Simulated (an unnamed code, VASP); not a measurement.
Si in VASP and in the unnamed code

```xyz
2
Lattice="-2.3185 2.4396 1.2750 2.3185 -2.4396 1.2750 2.3185 2.4396 -1.2750" Properties=species:S:1:pos:R:3 pbc="T T T"
Si    0.0000    1.2198    1.4204
Si    2.3185    1.2198   -0.1453
```

Change from the starting cell: equal xx and yy strain of +3 %.

Alike in both runs: task single point; functional LDA; k mesh 16 × 16 × 16; occupations fermi-dirac, width 0.05 eV; no spin polarisation.

```csv
,VASP,unnamed code
version,VASP 6.6.1,unnamed code
potentials or method,"VASP PAW LDA potentials, release 64 (Si), cutoff 520 eV","all-electron LAPW, scalar-relativistic"
```

VASP gave:

* pressure (GPa): 2.3
* traceless stress, the component that is largest in VASP (GPa): 1.55
* rms of the force components (eV/Å): 0.032

Question: Estimate the unnamed code's values.

Answer: Pressure (GPa): 2.2; traceless stress, the component that is largest in VASP (GPa): 1.56; rms of the force components (eV/Å): 0.032.

LDA's correlation is that of Perdew and Zunger in VASP and of Perdew and Wang (1992) in the unnamed code. Atom by atom the forces differ by 0.000 eV/Å (rms over components). The unnamed code ran all-electron here, and VASP with PAW potentials.

Cost of the runs:

|  | VASP | unnamed code |
| --- | --- | --- |
| wall time | not given | 25 s |
| run on | 1 core | 1 thread |
| processor | AMD EPYC 7R13 (Zen 3) | Intel Xeon 6975P-C (Granite Rapids) |
| launch command | `mpirun -np 1 vasp_std > vasp.out` | `dft run input.yaml --threads 1 --pin off --max-ram 3072MiB --backend cpu --events-out ev --progress --plain --runs-dir out` |

Each run was timed once on a host shared with other jobs, which can slow it. A run may also have computed things that aren't shown. The unnamed code was a development build.
